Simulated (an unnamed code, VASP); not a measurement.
# TaRu19 in VASP and in the unnamed code

```
CELL_PARAMETERS angstrom
5.39179 0.00000 0.00000
-2.69590 4.66943 0.00000
0.00000 0.00000 20.51863
ATOMIC_POSITIONS crystal
Ru 0.16667 0.33333 0.29426
Ru 0.16490 0.83245 0.29355
Ru 0.66755 0.33510 0.29355
Ru 0.66755 0.83245 0.29355
Ru 0.33452 0.16548 0.39260
Ru 0.33452 0.66903 0.39260
Ru 0.83097 0.16548 0.39260
Ru 0.83333 0.66667 0.39503
Ru 0.16363 0.83182 0.50000
Ru 0.66818 0.33637 0.50000
Ru 0.66818 0.83182 0.50000
Ru 0.33452 0.16548 0.60740
Ru 0.33452 0.66903 0.60740
Ru 0.83097 0.16548 0.60740
Ru 0.83333 0.66667 0.60497
Ru 0.16667 0.33333 0.70574
Ru 0.16490 0.83245 0.70645
Ru 0.66755 0.33510 0.70645
Ru 0.66755 0.83245 0.70645
Ta 0.16667 0.33333 0.50000
```

Alike in both runs: functional r2SCAN; dispersion rVV10; k mesh 6 × 6 × 1; occupations methfessel-paxton of order 1, width 0.1 eV; no spin polarisation.

The unnamed code relaxed the structure, and its values are those at the end. VASP's run is a single point on that final structure, the one shown.

```csv
,VASP,unnamed code
version,VASP 6.6.1,unnamed code
potentials or method,"VASP PAW PBE potentials, release 64 (Ru_pv, Ta_pv)","scalar-relativistic, plane waves, PAW"
plane-wave cutoff (eV),440,500
valence electrons in the cell,277,317
```

VASP gave:

* gap on the k mesh at the Fermi level (eV): none
* rms of the force components (eV/Å): 0.040

Estimate the unnamed code's values.

gap on the k mesh at the Fermi level (eV): none; rms of the force components (eV/Å): 0.014.

VASP's potentials were made for PBE, not for r2SCAN. A gap of «none» marks a metal or a gap that the smearing closes. VASP's potentials hold 277 valence electrons a cell and the unnamed code's 317, so a difference there can come from the potentials and not from the codes. The unnamed code's warnings: structure snapped to symmetry, vacuum density over bound.

Spin-orbit coupling is off throughout.

Run times:

- unnamed code: 131 s of wall time on 4 threads of an Intel Xeon 6975P-C (Granite Rapids), started by `dft run input.yaml --threads 4 --pin off --max-ram 10240MiB --backend cpu --events-out ev --progress --plain --runs-dir out`.

Each time is that of a single run on a shared host, so it is rough. The unnamed code's time covers its whole relaxation, of 4 steps. The unnamed code was a development build. These times show the scale of the cost.
